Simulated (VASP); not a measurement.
# GdAl2N3: single point with PBE

GdAl2N3:

```
Gd Al N
1.0
     3.83597    0.00000    0.00000
     0.00000    3.83597    0.00000
     0.00000    0.00000    4.46987
Gd Al N
1 2 3
Direct
  0.00000 0.00000 0.50000
  0.00000 0.50000 0.50000
  0.50000 0.00000 0.50000
  0.00000 0.50000 0.00000
  0.50000 0.00000 0.00000
  0.00000 0.00000 0.00000
```

The cell was generated, and may not be a known phase.

```yaml
Program: VASP 6.6.1
Task: single point
Functional: PBE
Potentials_or_basis: VASP PAW PBE potentials, release 64 (Gd, Al, N)
Cutoff: 520 eV
k_mesh: 4 × 4 × 4
Occupations: gaussian, width 0.1 eV
Spin: collinear spin, ferromagnetic start
Starting_moments: "[7.0, 0.0, 0.0, 0.0, 0.0, 0.0] μB"
Dipole_correction: no
Further_INCAR_settings: ALGO = Normal; EDIFF = 1e-06; NBANDS = 32
```

* Pressure: 91.6 GPa
* Net moment: 6.40 μB per cell
* Site moments: Gd +6.52; Al +0.02; N -0.03, -0.20 (each value once) μB
* Valence electrons inside the program's atomic spheres: Gd 16.93; Al 1.13; N 3.43, 3.50 (each value once)

Stress tensor (GPa, compression positive):
```
152.70   0.00   0.00
  0.00 152.70   0.00
  0.00   0.00 -30.59
```

Levels at points of the mesh, in eV from the Fermi level:
Spin up:
| k point | band 19 | band 20 | band 21 | band 22 | band 23 | band 24 | band 25 | band 26 | band 27 | band 28 |
| --- | --- | --- | --- | --- | --- | --- | --- | --- | --- | --- |
| (0.00, 0.00, 0.00) | -2.90 | -2.31 | -1.12 | -0.51 | -0.51 | 0.09 | 0.09 | 0.55 | 4.84 | 4.84 |
| (0.50, 0.00, 0.00) | -3.26 | -2.63 | -0.93 | -0.65 | -0.35 | 0.14 | 0.45 | 1.26 | 1.75 | 3.09 |
| (0.50, 0.50, 0.00) | -0.99 | -0.88 | 0.12 | 0.33 | 0.33 | 0.90 | 1.11 | 1.79 | 1.79 | 3.05 |
| (0.00, 0.00, 0.50) | -3.40 | -1.07 | -0.42 | -0.42 | 0.35 | 0.70 | 2.17 | 2.17 | 3.81 | 3.81 |
| (0.50, 0.00, 0.50) | -2.66 | -2.23 | -1.30 | -0.07 | 0.23 | 0.33 | 0.54 | 1.01 | 1.12 | 2.36 |
| (0.50, 0.50, 0.50) | -3.27 | -0.55 | -0.55 | -0.22 | 0.17 | 0.92 | 1.30 | 1.34 | 1.34 | 1.63 |
Spin down:
| k point | band 13 | band 14 | band 15 | band 16 | band 17 | band 18 | band 19 | band 20 |
| --- | --- | --- | --- | --- | --- | --- | --- | --- |
| (0.00, 0.00, 0.00) | -2.19 | -1.31 | -0.78 | -0.78 | -0.39 | 0.53 | 0.53 | 0.86 |
| (0.50, 0.00, 0.00) | -2.80 | -1.42 | -1.36 | -0.36 | -0.10 | 0.44 | 0.53 | 0.87 |
| (0.50, 0.50, 0.00) | -0.85 | -0.48 | -0.48 | 0.30 | 0.40 | 0.40 | 0.72 | 0.87 |
| (0.00, 0.00, 0.50) | -0.39 | -0.39 | -0.34 | 0.14 | 0.14 | 0.61 | 0.67 | 0.81 |
| (0.50, 0.00, 0.50) | -2.17 | -1.39 | -1.27 | -0.17 | 0.33 | 0.54 | 0.76 | 0.82 |
| (0.50, 0.50, 0.50) | -0.68 | -0.56 | -0.56 | 0.29 | 0.40 | 0.40 | 0.99 | 1.01 |

It took 110 s on 1 thread of AMD EPYC 9R45 96-Core Processor (Zen 5), with other jobs on the host, peak memory 0.22 GiB.

Caveat: the k points lie up to 0.41 Å⁻¹ apart; spin-orbit coupling is left out, which moves the levels of the heavy elements; a cell with one magnetic atom can't hold antiferromagnetic order, which such compounds often take; semilocal functionals describe open f shells poorly, which spoils levels, moments and volumes. The state reached can hang on the start; a lower one may exist.
